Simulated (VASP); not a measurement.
## H: single point with PBE

The system is H.

```
H
1.0
     2.64964    0.00000    0.00000
     0.00000    2.64964    0.00000
     0.00000    0.00000    0.98049
H
1
Direct
  0.00000 0.08492 0.50000
```

* Program: VASP 6.6.1
* Task: single point
* Functional: PBE
* Potentials or basis: VASP PAW PBE potentials, release 64 (H)
* Cutoff: 500 eV
* k mesh: 14 × 14 × 34
* Occupations: gaussian, width 0.05 eV
* Spin: no spin polarisation
* Dipole correction: no
* Further INCAR settings: ALGO = Normal; EDIFF = 1e-06; NBANDS = 6

```json
{
  "Pressure": "1.5 GPa",
  "Band gap on the k mesh": "zero (an odd number of electrons rules out a gap without spin polarisation)"
}
```

Stress tensor (GPa, compression positive):
```
1.64 0.00 0.00
0.00 1.64 0.00
0.00 0.00 1.20
```

Levels at points of the mesh, in eV from the Fermi level:
```
           k point  band 1  band 2  band 3
(0.00, 0.00, 0.00)  -10.97    9.91   15.73
(0.50, 0.00, 0.00)   -9.53    2.78   16.57
(0.50, 0.50, 0.00)   -8.38    6.59    6.59
(0.00, 0.00, 0.50)   24.08   31.53   46.96
(0.50, 0.00, 0.50)   24.94   33.84   41.73
(0.50, 0.50, 0.50)   25.64   35.75   45.46
```

It took 17 s on 1 thread of Intel(R) Xeon(R) Platinum 8259CL CPU @ 2.50GHz (Skylake/Cascade Lake), with other jobs on the host, peak memory 0.12 GiB.

Caveat: an odd number of electrons without spin polarisation forces a metal; a magnetic or distorted state may lie lower.
